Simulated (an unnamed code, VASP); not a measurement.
## Ga2AsP in VASP and in the unnamed code

```
P Ga As
1.0
     3.93133    0.00000    0.00000
     0.00000    3.93133    0.00000
     0.00000    0.00000    5.55318
P Ga As
1 2 1
Direct
  0.00000 0.00000 0.00000
  0.00000 0.50000 0.75853
  0.50000 0.00000 0.24147
  0.50000 0.50000 0.50000
```

Alike in both runs: task single point; functional PBE; k mesh 4 × 4 × 4; no spin polarisation.

|  | VASP | unnamed code |
| --- | --- | --- |
| version | VASP 6.6.1 | unnamed code |
| potentials or method | VASP PAW PBE potentials, release 64 (P, Ga_d, As) | plane waves, PAW |
| plane-wave cutoff (eV) | 500 | 420 |
| occupations | gaussian, width 0.01 eV | fixed |
| valence electrons in the cell | 36 | 46 |

|  | VASP | unnamed code | unnamed code less VASP |
| --- | --- | --- | --- |
| gap on the k mesh at the Fermi level (eV) | 1.08 | 1.08 | +0.001 |
| pressure (GPa) | 2.8 | 2.7 | -0.08 |
| rms of the force components (eV/Å) | 0.028 | 0.021 | -0.0067 |

VASP's potentials hold 36 valence electrons a cell and the unnamed code's 46, so a difference there can come from the potentials and not from the codes.

Cost of the runs:

- unnamed code: 3.2 s of wall time on 4 threads of an Arm Neoverse N1, started by `dft run input.yaml --threads 4 --pin off --max-ram 3686MiB --backend cpu --events-out ev --progress --plain --runs-dir out`.

Each time is that of a single run on a shared host, so it is rough. A run may also have computed things that aren't shown. The unnamed code was a development build.
